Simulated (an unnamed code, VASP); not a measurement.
One calculation of SnGe5, two programs

```xyz
6
Lattice="3.2058 0.0000 0.0000 -1.6029 2.7763 0.0000 0.0000 0.0000 14.5649" Properties=species:S:1:pos:R:3 pbc="T T T"
Sn    0.0000    0.0000    0.0000
Ge    1.6029    0.9254    9.6162
Ge    0.0000    0.0000    7.2825
Ge    0.0000    1.8509    4.9488
Ge    1.6029    0.9254    2.8360
Ge    0.0000    1.8509   11.7289
```

Alike in both runs: task relaxation of cell and atoms; functional PBE; k mesh 6 × 6 × 2; occupations gaussian, width 0.1 eV; no spin polarisation.

|  | VASP | unnamed code |
| --- | --- | --- |
| version | VASP 6.6.1 | unnamed code |
| potentials or method | VASP PAW PBE potentials, release 64 (Sn_d, Ge_d) | scalar-relativistic, plane waves, PAW |
| plane-wave cutoff (eV) | 600 | 420 |
| valence electrons in the cell | 84 | 84 |

The unnamed code gave:

```
gap on the k mesh at the Fermi level, each at its own relaxed structure (eV)  : none
relaxed volume (Å³/atom)                                                      : 21.39
relaxed length of the cell vector where the two differ most in proportion (Å) : 14.820
```

**Question.** Which values does VASP return?

**Answer.** gap on the k mesh at the Fermi level, each at its own relaxed structure (eV): none; relaxed volume (Å³/atom): 21.35; relaxed length of the cell vector where the two differ most in proportion (Å): 14.737.

A gap of «none» marks a metal or a gap that the smearing closes.

The k mesh is coarse, so the values compare programs but aren't converged.

How long it took:

|  | VASP | unnamed code |
| --- | --- | --- |
| wall time | not given | 12 s |
| run on | 1 core | 1 thread |
| processor | Intel Xeon 8259CL | Intel Xeon 6975P-C (Granite Rapids) |
| launch command | `mpirun -np 1 vasp_std > vasp.out` | `dft run input.yaml --threads 1 --pin off --max-ram 2560MiB --backend cpu --events-out ev --progress --plain --runs-dir out` |

Each run was timed once on a host shared with other jobs, which can slow it. The unnamed code's time covers its whole relaxation, of 4 steps. The unnamed code was a development build. These times show the scale of the cost.
